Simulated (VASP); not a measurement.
# CdSe (P6_3/mmc) in VASP: single point with HSE06

Aim: the single point of CdSe with HSE06.

Everything below comes from runs of VASP 6.6.1. Logs are shortened: lines on timing, memory, paths and dates and some standing lists are left out, and cuts for length are marked.

### Step 1. The cell of the first run

Symmetry: P6_3/mmc, No. 194, hexagonal system. The conventional cell has a = 4.602 Å, b = 4.602 Å, c = 6.002 Å, α = 90.00°, β = 90.00°, γ = 120.00°. Within 3.5 Å of Cd (site symmetry -6m2) lie 5 Se at 2.66 to 3.00 Å. Within 3.5 Å of Se (site symmetry -6m2) lie 5 Cd at 2.66 to 3.00 Å.

### Step 2. Single point, HSE06

File POSCAR:

```
CdSe
1.0
    4.6022437423      0.0000000000      0.0000000000
   -2.3011218711      3.9856599953      0.0000000000
    0.0000000000      0.0000000000      6.0016225389
Cd Se
2 2
Direct
    0.3333333333      0.6666666667      0.2500000000
    0.6666666667      0.3333333333      0.7500000000
    0.6666666667      0.3333333333      0.2500000000
    0.3333333333      0.6666666667      0.7500000000
```

File INCAR.step1:

```
PREC = Accurate
ENCUT = 520
EDIFF = 1E-5
ISMEAR = 0
SIGMA = 0.01
LREAL = F
LASPH = T
NELM = 80
ALGO = Normal
ISIF = 2
LWAVE = T
GGA = PE
NBANDS = 26
KPAR = 2
```

File INCAR.step2:

```
PREC = Accurate
ENCUT = 520
EDIFF = 1E-7
ISMEAR = 0
SIGMA = 0.01
LREAL = F
LASPH = T
NELM = 80
ALGO = Normal
ISIF = 2
LWAVE = F
LCHARG = T
GGA = PE
LHFCALC = T
HFSCREEN = 0.2079
PRECFOCK = Normal
LVHAR = T
ISTART = 1
NBANDS = 26
KPAR = 2
```

File KPOINTS:

```
Automatic mesh
0
Gamma
  6 6 2
```

Potentials or basis: VASP PAW PBE potentials, release 64 (Cd, Se).

On the command line:

```sh
cat potpaw_PBE.64/Cd/POTCAR potpaw_PBE.64/Se/POTCAR > POTCAR
cp INCAR.step1 INCAR
mpirun -np 2 vasp_std > vasp.out
cp INCAR.step2 INCAR
mpirun -np 2 vasp_std > vasp.out
```

OUTCAR:

```text
PREC = Accurate
   ENCUT = 520
   EDIFF = 1E-7
   ISMEAR = 0
   LREAL = F
   LASPH = T
   NELM = 80
   ISIF = 2
   GGA = PE
   LHFCALC = T
   HFSCREEN = 0.2079
   PRECFOCK = Normal
   ISTART = 1

 ion  position               nearest neighbor table
   1  0.333  0.667  0.250-   3 2.66   3 2.66   3 2.66   4 3.00   4 3.00
   2  0.667  0.333  0.750-   4 2.66   4 2.66   4 2.66   3 3.00   3 3.00
   3  0.667  0.333  0.250-   1 2.66   1 2.66   1 2.66   2 3.00   2 3.00
   4  0.333  0.667  0.750-   2 2.66   2 2.66   2 2.66   1 3.00   1 3.00

  LATTYP: Found a hexagonal cell.
 ALAT       =     4.6022437423
 C/A-ratio  =     1.3040644683

  Lattice vectors:

 A1 = (   4.6022437423,   0.0000000000,   0.0000000000)
 A2 = (  -2.3011218711,   3.9856599953,   0.0000000000)
 A3 = (   0.0000000000,   0.0000000000,   6.0016225389)

Analysis of symmetry for initial positions (statically):
=====================================================================
 Subroutine PRICEL returns:
 Original cell was already a primitive cell.

 Routine SETGRP: Setting up the symmetry group for a
 hexagonal supercell.

 Subroutine GETGRP returns: Found 24 space group operations
 (whereof 12 operations were pure point group operations)
 out of a pool of 24 trial point group operations.

The static configuration has the point symmetry D_3d.
 The point group associated with its full space group is D_6h.

Analysis of symmetry for dynamics (positions and initial velocities):
=====================================================================
 Subroutine PRICEL returns:
 Original cell was already a primitive cell.

 Routine SETGRP: Setting up the symmetry group for a
 hexagonal supercell.

 Subroutine GETGRP returns: Found 24 space group operations
 (whereof 12 operations were pure point group operations)
 out of a pool of 24 trial point group operations.

The dynamic configuration has the point symmetry D_3d.
 The point group associated with its full space group is D_6h.

 Subroutine INISYM returns: Found 24 space group operations
 (whereof 12 operations are pure point group operations),
 and found     1 'primitive' translations

----------------------------------------------------------------------------------------

                                     Primitive cell

  volume of cell :     110.0876

  direct lattice vectors                    reciprocal lattice vectors
     4.602243742  0.000000000  0.000000000     0.217285319  0.125449737  0.000000000
    -2.301121871  3.985659995  0.000000000     0.000000000  0.250899475  0.000000000
     0.000000000  0.000000000  6.001622539     0.000000000  0.000000000  0.166621608

  length of vectors
     4.602243742  4.602243742  6.001622539     0.250899475  0.250899475  0.166621608

  position of ions in fractional coordinates (direct lattice)
     0.333333333  0.666666667  0.250000000
     0.666666667  0.333333333  0.750000000
     0.666666667  0.333333333  0.250000000
     0.333333333  0.666666667  0.750000000

  ion indices of the primitive-cell ions
   primitive index   ion index
                 1           1
                 2           2
                 3           3
                 4           4

----------------------------------------------------------------------------------------

 KPOINTS: Automatic mesh

Automatic generation of k-mesh.
 Grid dimensions read from file:
 generate k-points for:    6    6    2

 Generating k-lattice:

  Cartesian coordinates                     Fractional coordinates (reciprocal lattice)
     0.036214220  0.020908290  0.000000000     0.166666667 -0.000000000  0.000000000
     0.000000000  0.041816579  0.000000000     0.000000000  0.166666667  0.000000000
     0.000000000  0.000000000  0.083310804     0.000000000  0.000000000  0.500000000

  Length of vectors
     0.041816579  0.041816579  0.083310804

  Shift w.r.t. Gamma in fractional coordinates (k-lattice)
     0.000000000  0.000000000  0.000000000

 Subroutine IBZKPT returns following result:
 ===========================================

 Found     14 irreducible k-points:

 Following reciprocal coordinates:
            Coordinates               Weight
  0.000000  0.000000  0.000000      1.000000
  0.166667  0.000000  0.000000      6.000000
  0.333333  0.000000  0.000000      6.000000
  0.500000  0.000000  0.000000      3.000000
  0.166667  0.166667  0.000000      6.000000
  0.333333  0.166667  0.000000     12.000000
  0.333333  0.333333  0.000000      2.000000
  0.000000  0.000000  0.500000      1.000000
  0.166667  0.000000  0.500000      6.000000
  0.333333  0.000000  0.500000      6.000000
  0.500000  0.000000  0.500000      3.000000
  0.166667  0.166667  0.500000      6.000000
  0.333333  0.166667  0.500000     12.000000
  0.333333  0.333333  0.500000      2.000000
   k-points           NKPTS =     14   k-points in BZ     NKDIM =     72   number of bands    NBANDS=     26
   number of dos      NEDOS =    301   number of ions     NIONS =      4
   total plane-waves  NPLWV =  62208
   dimension x,y,z NGX =    36 NGY =   36 NGZ =   48
   dimension x,y,z NGXF=    72 NGYF=   72 NGZF=   96
   ions per type =               2   2
   NGX,Y,Z   is equivalent  to a cutoff of  13.00, 13.00, 13.30 a.u.
   NGXF,Y,Z  is equivalent  to a cutoff of  26.01, 26.01, 26.59 a.u.
 SYSTEM =  unknown system
   PREC   = accura    normal or accurate (medium, high low for compatibility)
   ISTART =      1    job   : 0-new  1-cont  2-samecut
   ICHARG =      0    charge: 1-file 2-atom 10-const
   ISPIN  =      1    spin polarized calculation?
   LNONCOLLINEAR =      F non collinear calculations
   LSORBIT =      F    spin-orbit coupling
   LASPH  =      T    aspherical Exc in radial PAW
   ENCUT  =  520.0 eV  38.22 Ry    6.18 a.u.   8.56  8.56 11.16*2*pi/ulx,y,z
   NELM   =     80;   NELMIN=  2; NELMDL=  0     # of ELM steps
   EDIFF  = 0.1E-06   stopping-criterion for ELM
   LREAL  =      F    real-space projection
   EDIFFG = 0.1E-05   stopping-criterion for IOM
   NSW    =      0    number of steps for IOM
   IBRION =     -1    ionic relax: 0-MD 1-quasi-New 2-CG
   NFREE  =      0    steps in history (QN), initial steepest desc. (CG)
   ISIF   =      2    stress and relaxation
   ISYM   =      3    0-nonsym 1-usesym 2-fastsym
   POTIM  = 0.5000    time-step for ionic-motion
   TEBEG  =    0.0;   TEEND  =   0.0 temperature during run
   PSTRESS=    0.0 pullay stress
   NELECT =      36.0000    total number of electrons
   NUPDOWN=      -1.0000    fix difference up-down
   EMIN   =  10.00;   EMAX   =-10.00  energy-range for DOS
   EFERMI =   0.00;   METHOD = LEGACY
   ISMEAR =     0;   SIGMA  =   0.01  broadening in eV -4-tet -1-fermi 0-gaus
   EFERMI_NEDOS =   21; number of points for ismear=-14 and -15
   IALGO  =     38    algorithm
   IMIX   =      1    mixing-type and parameters
     AMIX     =   0.40;   BMIX     =  1.00
     AMIX_MAG =   1.60;   BMIX_MAG =  1.00
  volume/ion in A,a.u.               =      27.52       185.73
  Fermi-wavevector in a.u.,A,eV,Ry     =   1.127880  2.131384 17.308146  1.272113
  Thomas-Fermi vector in A             =   2.264568
   LORBIT       =      0    0 simple, 1 ext, 2 COOP (PROOUT), +10 PAW based schemes
   GGA     = PE    functional components
   LHFCALC =     T    Hartree Fock is set to
   PRECFOCK=normal    Normal, Fast or Accurate (Low or Medium for compatibility)
   ENCUT4O =  -1.0   cutoff for four orbital integrals eV
   NKREDX  =     1    reduce k-point grid by
   NKREDY  =     1    reduce k-point grid by
   NKREDZ  =     1    reduce k-point grid by
   AEXX    =    0.2500 exact exchange contribution
   HFSCREEN=    0.2079 screening length (either q_TF or 0.3 A-1)
   HFSCREENC=   0.2079 screening length for correlation (either q_TF or 0.3 A-1)
   ENCUTFOCK=  -1.0 apply spherical cutoff to Coloumb kernel
   IVDW    =     0    specifies the selected vdW correction
   LEPSILON=     F    determine dielectric tensor
   LRPA    =     F    only Hartree local field effects (RPA)
 non-spin polarized calculation
 Gauss-broadening in eV      SIGMA  =   0.01
  energy-cutoff  :      520.00
  volume of cell :      110.09
 maximum number of plane-waves:      2986
 NGX is ok and might be reduce to    36

 number of electron      36.0000009 magnetization

 Free energy of the ion-electron system (eV)
  ---------------------------------------------------
  ext. energy  EPLUGINS =         0.00000000
  ---------------------------------------------------
  free energy    TOTEN  =       -13.24836480 eV

  energy without entropy =      -13.24836480  energy(sigma->0) =      -13.24836480

 E-fermi :   0.6734     XC(G=0):  -7.4913

 val. band max:        0.6243821192   @ k =   0.3333   0.3333   0.5000
 cond. band min:       1.7897527642   @ k =   0.0000   0.0000   0.0000
 fundamental gap:      1.1653706450
 Fermi energy:         0.6733732558

 k-point     1 :       0.0000    0.0000    0.0000
  band No.  band energies     occupation
      1     -13.1611      2.00000
      2     -12.4950      2.00000
      3      -8.6795      2.00000
      4      -8.6795      2.00000
      5      -8.6727      2.00000
      6      -8.6727      2.00000
[... 18 lines left out ...]
     25       9.6979      0.00000
     26      10.3849      0.00000

 k-point     2 :       0.1667    0.0000    0.0000
  band No.  band energies     occupation
      1     -13.0686      2.00000
      2     -12.4770      2.00000
      3      -8.6445      2.00000
      4      -8.6441      2.00000
      5      -8.6283      2.00000
      6      -8.6266      2.00000
[... 18 lines left out ...]
     25       8.9768      0.00000
     26       9.8617      0.00000

 k-point     3 :       0.3333    0.0000    0.0000
  band No.  band energies     occupation
      1     -12.8561      2.00000
      2     -12.4652      2.00000
      3      -8.5693      2.00000
      4      -8.5542      2.00000
      5      -8.5365      2.00000
      6      -8.4945      2.00000
[... 282 lines left out ...]
 k-point    13 :       0.3333    0.1667    0.5000
  band No.  band energies     occupation
      1     -12.5279      2.00000
      2     -12.5279      2.00000
      3      -8.6017      2.00000
      4      -8.6017      2.00000
      5      -8.5289      2.00000
      6      -8.5289      2.00000
[... 18 lines left out ...]
     25       9.5715      0.00000
     26       9.5715      0.00000

 k-point    14 :       0.3333    0.3333    0.5000
  band No.  band energies     occupation
      1     -12.4972      2.00000
      2     -12.4972      2.00000
      3      -8.6089      2.00000
      4      -8.6089      2.00000
      5      -8.4979      2.00000
      6      -8.4979      2.00000
[... 18 lines left out ...]
     25       8.6814      0.00000
     26       8.6814      0.00000

------------------------ aborting loop because EDIFF is reached ----------------------------------------

  FORCE on cell =-STRESS in cart. coord.  units (eV):
  Direction    XX          YY          ZZ          XY          YZ          ZX
  --------------------------------------------------------------------------------------
  -------------------------------------------------------------------------------------
  Total        0.3195872      0.3195872      0.2610103      0.0000000      0.0000000      0.0000000
  in kB        4.6511611      4.6511611      3.7986529      0.0000000      0.0000000      0.0000000
  external PRESSURE =       4.3669917 kB  Pullay stress =       0.0000000 kB

 VOLUME and BASIS-vectors are now :
 -----------------------------------------------------------------------------
  energy-cutoff  :      520.00
  volume of cell :      110.09
      direct lattice vectors                 reciprocal lattice vectors
     4.602243742  0.000000000  0.000000000     0.217285319  0.125449737  0.000000000
    -2.301121871  3.985659995  0.000000000     0.000000000  0.250899475  0.000000000
     0.000000000  0.000000000  6.001622539     0.000000000  0.000000000  0.166621608

 POSITION                                       TOTAL-FORCE (eV/Angst)
 -----------------------------------------------------------------------------------
     -0.00000      2.65711      1.50041         0.000000     -0.000000      0.000000
      2.30112      1.32855      4.50122        -0.000000      0.000000      0.000000
      2.30112      1.32855      1.50041         0.000000      0.000000     -0.000000
     -0.00000      2.65711      4.50122        -0.000000     -0.000000     -0.000000
 -----------------------------------------------------------------------------------
    total drift:                               -0.000000      0.000000      0.000000

  FREE ENERGIE OF THE ION-ELECTRON SYSTEM (eV)
  ---------------------------------------------------
  free  energy   TOTEN  =       -13.2483647972 eV

  energy  without entropy=      -13.2483647972  energy(sigma->0) =      -13.24836480
```

Run time: 32 min. Hardware: 2 MPI ranks of Intel Xeon 6975P-C (Granite Rapids), shared host; peak memory 0.38 GiB.

What came out:

* Free energy: -13.2484 eV
* Pressure: 0.4 GPa
* Band gap on the k mesh: 1.17 eV (least direct gap 1.36 eV)

Caveat: the k points lie up to 0.52 Å⁻¹ apart; the PAW data sets were made with another functional, which shifts forces and pressure a little.
